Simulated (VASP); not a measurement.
# W in VASP: single point with PBE

Aim: the single point of W with PBE.

Program: VASP 6.6.1. These are calculated values, not measurements. Logs are shortened: lines on timing, memory, paths and dates and some standing lists are left out, and cuts for length are marked.

## Step 1: The cell of the first run

The cell holds a slab with vacuum, 4 atoms: a = 2.757 Å, b = 2.757 Å, c = 15.004 Å, α = 90.00°, β = 90.00°, γ = 109.47°.

## Step 2: Single point, PBE (the distance across one plane changed)

Contents of INCAR:

```
SYSTEM = W
PREC     = Accurate       ! precision mode
ENCUT    = 520            ! plane-wave cutoff, eV
EDIFF    = 1E-7           ! SCF threshold, eV
ISMEAR   = 0              ! smearing method
SIGMA    = 0.15           ! smearing width, eV
LREAL    = .False.        ! projectors in reciprocal space
LASPH    = .True.         ! aspherical terms in the spheres
NELM     = 60             ! most SCF steps
ALGO     = Fast           ! electronic algorithm
ISIF     = 2              ! what is computed and relaxed
LWAVE    = .False.        ! write WAVECAR
LCHARG   = .False.        ! write CHGCAR
GGA      = PE             ! functional
NBANDS   = 36             ! bands
```

Contents of KPOINTS:

```
regular mesh
0
Gamma
  22 22 7
  0 0 0
```

Contents of POSCAR:

```
W
1.0
   -1.5917793224      1.5917793224     -1.5917793224
   -1.5917793224     -1.5917793224      1.5917793224
    0.0000000000     10.6097579768     10.6097579768
W
4
Direct
    0.0000000000      0.0000000000      0.5251041203
    0.5000000000      0.5000000000      0.0750148743
    0.0000000000      0.0000000000      0.2250446230
    0.5000000000      0.5000000000      0.3750743716
```

Potentials or basis: VASP PAW PBE potentials, release 64 (W_sv).

The run is started by

```bash
> cat potpaw_PBE.64/W_sv/POTCAR > POTCAR
> mpirun -np 1 vasp_std > vasp.out
```

OUTCAR:

```text
SYSTEM = W
   PREC = Accurate
   ENCUT = 520
   EDIFF = 1E-7
   ISMEAR = 0
   LREAL = .False.
   LASPH = .True.
   NELM = 60
   ISIF = 2
   GGA = PE

 ion  position               nearest neighbor table
   1  0.000  0.000  0.525-   4 2.76   4 2.76   4 3.18   4 3.18
   2  0.500  0.500  0.075-   3 2.76   3 2.76   3 3.18   3 3.18
   3  0.000  0.000  0.225-   4 2.76   4 2.76   2 2.76   2 2.76   4 3.18   4 3.18   2 3.18   2 3.18

   4  0.500  0.500  0.375-   3 2.76   3 2.76   1 2.76   1 2.76   3 3.18   3 3.18   1 3.18   1 3.18

  LATTYP: Found a base centered orthorhombic cell.
 ALAT       =     3.1835586448
 B/A-ratio  =     1.4142135624
 C/A-ratio  =     4.7131104837

  Lattice vectors:

 A1 = (  -1.5917793224,   1.5917793224,  -1.5917793224)
 A2 = (  -1.5917793224,  -1.5917793224,   1.5917793224)
 A3 = (   0.0000000000,  10.6097579768,  10.6097579768)

Analysis of symmetry for initial positions (statically):
=====================================================================
 Subroutine PRICEL returns:
 Original cell was already a primitive cell.

 Routine SETGRP: Setting up the symmetry group for a
 base centered orthorhombic supercell.

 Subroutine GETGRP returns: Found  8 space group operations
 (whereof  4 operations were pure point group operations)
 out of a pool of  8 trial point group operations.

The static configuration has the point symmetry C_2v.
 The point group associated with its full space group is D_2h.

Analysis of symmetry for dynamics (positions and initial velocities):
=====================================================================
 Subroutine PRICEL returns:
 Original cell was already a primitive cell.

 Routine SETGRP: Setting up the symmetry group for a
 base centered orthorhombic supercell.

 Subroutine GETGRP returns: Found  8 space group operations
 (whereof  4 operations were pure point group operations)
 out of a pool of  8 trial point group operations.

The dynamic configuration has the point symmetry C_2v.
 The point group associated with its full space group is D_2h.

 Subroutine INISYM returns: Found  8 space group operations
 (whereof  4 operations are pure point group operations),
 and found     1 'primitive' translations

----------------------------------------------------------------------------------------

                                     Primitive cell

  volume of cell :     107.5304

  direct lattice vectors                    reciprocal lattice vectors
    -1.591779322  1.591779322 -1.591779322    -0.314113893  0.157056947 -0.157056947
    -1.591779322 -1.591779322  1.591779322    -0.314113893 -0.157056947  0.157056947
     0.000000000 10.609757977 10.609757977     0.000000000  0.047126428  0.047126428

  length of vectors
     2.757042661  2.757042661 15.004463624     0.384709380  0.384709380  0.066646834

  position of ions in fractional coordinates (direct lattice)
     0.000000000  0.000000000  0.525104120
     0.500000000  0.500000000  0.075014874
     0.000000000  0.000000000  0.225044623
     0.500000000  0.500000000  0.375074372

  ion indices of the primitive-cell ions
   primitive index   ion index
                 1           1
                 2           2
                 3           3
                 4           4

----------------------------------------------------------------------------------------

 KPOINTS: regular mesh

Automatic generation of k-mesh.
 Grid dimensions read from file:
 generate k-points for:   22   22    7

 Generating k-lattice:

  Cartesian coordinates                     Fractional coordinates (reciprocal lattice)
    -0.014277904  0.007138952 -0.007138952     0.045454545  0.000000000  0.000000000
    -0.014277904 -0.007138952  0.007138952     0.000000000  0.045454545  0.000000000
     0.000000000  0.006732347  0.006732347     0.000000000  0.000000000  0.142857143

  Length of vectors
     0.017486790  0.017486790  0.009520976

  Shift w.r.t. Gamma in fractional coordinates (k-lattice)
     0.000000000  0.000000000  0.000000000

 Subroutine IBZKPT returns following result:
 ===========================================

 Found    532 irreducible k-points:

 Following reciprocal coordinates:
            Coordinates               Weight
  0.000000  0.000000  0.000000      1.000000
  0.045455  0.000000  0.000000      4.000000
  0.090909  0.000000  0.000000      4.000000
  0.136364  0.000000  0.000000      4.000000
  0.181818  0.000000  0.000000      4.000000
  0.227273  0.000000  0.000000      4.000000
[... 16 lines left out ...]
  0.500000  0.045455  0.000000      4.000000
 -0.454545  0.045455  0.000000      4.000000
 [... further k-points ...]
   k-points           NKPTS =    532   k-points in BZ     NKDIM =    532   number of bands    NBANDS=     36
   number of dos      NEDOS =    301   number of ions     NIONS =      4
   total plane-waves  NPLWV =  64512
   dimension x,y,z NGX =    24 NGY =   24 NGZ =  112
   dimension x,y,z NGXF=    48 NGYF=   48 NGZF=  224
   ions per type =               4
   NGX,Y,Z   is equivalent  to a cutoff of  14.47, 14.47, 12.41 a.u.
   NGXF,Y,Z  is equivalent  to a cutoff of  28.94, 28.94, 24.82 a.u.
 SYSTEM =  W
   PREC   = accura    normal or accurate (medium, high low for compatibility)
   ISTART =      0    job   : 0-new  1-cont  2-samecut
   ICHARG =      2    charge: 1-file 2-atom 10-const
   ISPIN  =      1    spin polarized calculation?
   LNONCOLLINEAR =      F non collinear calculations
   LSORBIT =      F    spin-orbit coupling
   LASPH  =      T    aspherical Exc in radial PAW
   ENCUT  =  520.0 eV  38.22 Ry    6.18 a.u.   5.13  5.13 27.90*2*pi/ulx,y,z
   NELM   =     60;   NELMIN=  2; NELMDL= -5     # of ELM steps
   EDIFF  = 0.1E-06   stopping-criterion for ELM
   LREAL  =      F    real-space projection
   EDIFFG = 0.1E-05   stopping-criterion for IOM
   NSW    =      0    number of steps for IOM
   IBRION =     -1    ionic relax: 0-MD 1-quasi-New 2-CG
   NFREE  =      0    steps in history (QN), initial steepest desc. (CG)
   ISIF   =      2    stress and relaxation
   ISYM   =      2    0-nonsym 1-usesym 2-fastsym
   POTIM  = 0.5000    time-step for ionic-motion
   TEBEG  =    0.0;   TEEND  =   0.0 temperature during run
   PSTRESS=    0.0 pullay stress
   NELECT =      56.0000    total number of electrons
   NUPDOWN=      -1.0000    fix difference up-down
   EMIN   =  10.00;   EMAX   =-10.00  energy-range for DOS
   EFERMI =   0.00;   METHOD = LEGACY
   ISMEAR =     0;   SIGMA  =   0.15  broadening in eV -4-tet -1-fermi 0-gaus
   EFERMI_NEDOS =   21; number of points for ismear=-14 and -15
   IALGO  =     68    algorithm
   IMIX   =      4    mixing-type and parameters
     AMIX     =   0.40;   BMIX     =  1.00
     AMIX_MAG =   1.60;   BMIX_MAG =  1.00
  volume/ion in A,a.u.               =      26.88       181.41
  Fermi-wavevector in a.u.,A,eV,Ry     =   1.317125  2.489006 23.603648  1.734819
  Thomas-Fermi vector in A             =   2.447189
   LORBIT       =      0    0 simple, 1 ext, 2 COOP (PROOUT), +10 PAW based schemes
   GGA     = PE    functional components
   LHFCALC =     F    Hartree Fock is set to
   AEXX    =    0.0000 exact exchange contribution
   IVDW    =     0    specifies the selected vdW correction
   LEPSILON=     F    determine dielectric tensor
   LRPA    =     F    only Hartree local field effects (RPA)
 non-spin polarized calculation
 RMM-DIIS sequential band-by-band and
 Gauss-broadening in eV      SIGMA  =   0.15
  energy-cutoff  :      520.00
  volume of cell :      107.53
 maximum number of plane-waves:      2938
 NGX is ok and might be reduce to    24

 number of electron      55.9999997 magnetization

 Free energy of the ion-electron system (eV)
  ---------------------------------------------------
  ext. energy  EPLUGINS =         0.00000000
  ---------------------------------------------------
  free energy    TOTEN  =       -48.86847038 eV

  energy without entropy =      -48.83320996  energy(sigma->0) =      -48.85084017

 E-fermi :   4.8802     XC(G=0):  -9.3929

 val. band max:        4.8726896849   @ k =   0.0909   0.0455   0.2857
 cond. band min:       4.8838994040   @ k =   0.0909   0.0455   0.4286
 fundamental gap:      0.0112097190
 Fermi energy:         4.8802152030

 k-point     1 :       0.0000    0.0000    0.0000
  band No.  band energies     occupation
      1     -69.3608      2.00000
      2     -69.3015      2.00000
      3     -69.1824      2.00000
      4     -69.1795      2.00000
      5     -34.0410      2.00000
      6     -33.7433      2.00000
[... 28 lines left out ...]
     35       7.1236      0.00000
     36       7.3100      0.00000

 k-point     2 :       0.0455    0.0000    0.0000
  band No.  band energies     occupation
      1     -69.3592      2.00000
      2     -69.3004      2.00000
      3     -69.1812      2.00000
      4     -69.1784      2.00000
      5     -34.0350      2.00000
      6     -33.7434      2.00000
[... 28 lines left out ...]
     35       7.1022      0.00000
     36       7.1857      0.00000

 k-point     3 :       0.0909    0.0000    0.0000
  band No.  band energies     occupation
      1     -69.3543      2.00000
      2     -69.2971      2.00000
      3     -69.1779      2.00000
      4     -69.1753      2.00000
      5     -34.0173      2.00000
      6     -33.7449      2.00000
[... 28 lines left out ...]
     35       7.0777      0.00000
     36       7.1596      0.00000
[... 742 lines left out ...]
 k-point    23 :       0.5000    0.0455    0.0000
  band No.  band energies     occupation
      1     -69.2643      2.00000
      2     -69.2578      2.00000
      3     -69.1260      2.00000
      4     -69.1260      2.00000
      5     -34.1094      2.00000
      6     -34.1013      2.00000
[... 28 lines left out ...]
     35       8.2329      0.00000
     36       8.9648      0.00000

 k-point    24 :      -0.4545    0.0455    0.0000
  band No.  band energies     occupation
      1     -69.2706      2.00000
      2     -69.2553      2.00000
      3     -69.1273      2.00000
      4     -69.1272      2.00000
      5     -34.0956      2.00000
      6     -34.0740      2.00000
[... 28 lines left out ...]
     35       8.1292      0.00000
     36       8.4645      0.00000

 [... further k-points ...]

------------------------ aborting loop because EDIFF is reached ----------------------------------------

  FORCE on cell =-STRESS in cart. coord.  units (eV):
  Direction    XX          YY          ZZ          XY          YZ          ZX
  --------------------------------------------------------------------------------------
  -------------------------------------------------------------------------------------
  Total       -5.9692955     -3.5747170     -3.5747170      0.0000000      0.7214013     -0.0000000
  in kB      -88.9410950    -53.2624402    -53.2624402      0.0000000     10.7487099     -0.0000000
  external PRESSURE =     -65.1553251 kB  Pullay stress =       0.0000000 kB

 VOLUME and BASIS-vectors are now :
 -----------------------------------------------------------------------------
  energy-cutoff  :      520.00
  volume of cell :      107.53
      direct lattice vectors                 reciprocal lattice vectors
    -1.591779322  1.591779322 -1.591779322    -0.314113893  0.157056947 -0.157056947
    -1.591779322 -1.591779322  1.591779322    -0.314113893 -0.157056947  0.157056947
     0.000000000 10.609757977 10.609757977     0.000000000  0.047126428  0.047126428

 POSITION                                       TOTAL-FORCE (eV/Angst)
 -----------------------------------------------------------------------------------
      0.00000      5.57123      5.57123         0.000000     -0.450352     -0.450352
     -1.59178      0.79589      0.79589         0.000000      0.450352      0.450352
      0.00000      2.38767      2.38767         0.000000     -0.473874     -0.473874
     -1.59178      3.97945      3.97945         0.000000      0.473874      0.473874
 -----------------------------------------------------------------------------------
    total drift:                               -0.000000      0.000025      0.000025

  FREE ENERGIE OF THE ION-ELECTRON SYSTEM (eV)
  ---------------------------------------------------
  free  energy   TOTEN  =       -48.8684703757 eV

  energy  without entropy=      -48.8332099606  energy(sigma->0) =      -48.85084017
```

Run time: 22 min. Hardware: 1 thread of Intel Xeon 6975P-C (Granite Rapids), shared host; peak memory 1.3 GiB.

Results:

```yaml
Free_energy: -48.8685 eV
Largest_force: 0.670 eV/Å
Band_gap_on_the_k_mesh: zero (bands 28 and 29 overlap by 2.02 eV)
```

Forces in eV/Å, atoms in the order of the input:
```
W    0.000 -0.450 -0.450
W    0.000  0.450  0.450
W    0.000 -0.474 -0.474
W    0.000  0.474  0.474
```

Caveat: the cell differs from its parent crystal (the distance across one plane changed); there is no dipole correction, which matters where the two faces differ; spin-orbit coupling is left out, which moves the levels of the heavy elements.
